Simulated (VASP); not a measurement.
# Fe: electric field gradients with PBE

The system is Fe.

```xyz
2
Lattice="2.4828 0.0000 0.0000 -1.2414 2.1502 0.0000 0.0000 0.0000 3.8419" Properties=species:S:1:pos:R:3 pbc="T T T"
Fe    0.0000    1.4335    0.9605
Fe    1.2414    0.7167    2.8815
```

This cell differs from its parent crystal: equal xx and yy strain of +2 %.

```yaml
Program: VASP 6.6.1
Task: electric field gradients
Functional: PBE
Potentials_or_basis: VASP PAW PBE potentials, release 64 (Fe)
Cutoff: 520 eV
k_mesh: 17 × 17 × 10
Occupations: fermi-dirac, width 0.08 eV
Spin: no spin polarisation
Dipole_correction: no
Further_INCAR_settings: ALGO = Normal; EDIFF = 1e-08; NBANDS = 15
```

The pressure is -1.7 GPa. The band gap on the k mesh is zero (bands 8 and 9 overlap by 1.75 eV) and the largest electric field gradient by atom is Fe -11.8 V/Å².

Stress tensor (GPa, compression positive):
```
-4.68  0.00  0.00
 0.00 -4.68  0.00
 0.00  0.00  4.30
```

Levels at points of the mesh, in eV from the Fermi level:
```tsv
k point	band 5	band 6	band 7	band 8	band 9	band 10	band 11	band 12
(0.00, 0.00, 0.00)	-1.37	-1.16	-1.16	-0.94	-0.94	0.70	0.70	0.82
(0.00, 0.00, 0.50)	-1.81	-1.81	-1.81	-1.81	0.33	0.33	0.33	0.33
```

Electric field gradients, principal values (V/Å²):
```tsv
atom	least	middle	greatest (by size)
1 Fe	5.889	5.892	-11.781
2 Fe	5.889	5.892	-11.781
```

Wall time 39 s on 1 thread of AMD EPYC 7R13 Processor (Zen 3), on a shared host, peak memory 0.14 GiB.

Caveat: the cell differs from its parent crystal (equal xx and yy strain of +2 %); without QUAD_EFG the Cq values of the log hold for a quadrupole moment of 1 mb, not for the nuclei; the run has no spin polarisation. Spin polarisation is off, so any magnetic state and its effect on volume and gap are missing.
